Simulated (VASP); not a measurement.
Tl: single point with PBE

Crystal: Tl.

```
CELL_PARAMETERS angstrom
0.00000 3.56042 3.56042
3.56042 0.00000 3.56042
3.56042 3.56042 0.00000
ATOMIC_POSITIONS crystal
Tl 0.00000 0.00000 0.00000
Tl 0.25000 0.25000 0.25000
```

This isn't the form of Tl at room conditions, which is hcp.

- Program: VASP 6.6.1
- Task: single point
- Functional: PBE
- Potentials or basis: VASP PAW PBE potentials, release 64 (Tl_d)
- Cutoff: 400 eV
- k mesh: 9 × 9 × 9
- Occupations: fermi-dirac, width 0.05 eV
- Spin: no spin polarisation
- Dipole correction: no
- k mesh for the DOS: 14 × 14 × 14
- Occupations for the DOS: tetrahedron
- Further INCAR settings: ALGO = Normal; EDIFF = 1e-06

The valence electrons inside the program's atomic spheres are Tl 11.20.

Levels at points of the mesh, in eV from the Fermi level:
| k point | band 10 | band 11 | band 12 | band 13 | band 14 | band 15 | band 16 | band 17 |
| --- | --- | --- | --- | --- | --- | --- | --- | --- |
| (0.00, 0.00, 0.00) | -11.19 | -8.57 | -1.51 | 2.15 | 2.15 | 2.15 | 3.82 | 3.82 |
| (0.50, 0.00, 0.00) | -11.14 | -7.18 | -4.74 | 0.65 | 0.97 | 0.97 | 4.80 | 4.80 |
| (0.50, 0.50, 0.00) | -11.10 | -5.95 | -5.95 | -0.30 | -0.30 | 2.16 | 2.16 | 8.45 |

It took 110 s on 1 thread of AMD EPYC (Zen 3), with other jobs on the host, peak memory 0.22 GiB.

Caveat: spin-orbit coupling is left out, which moves the levels of the heavy elements.
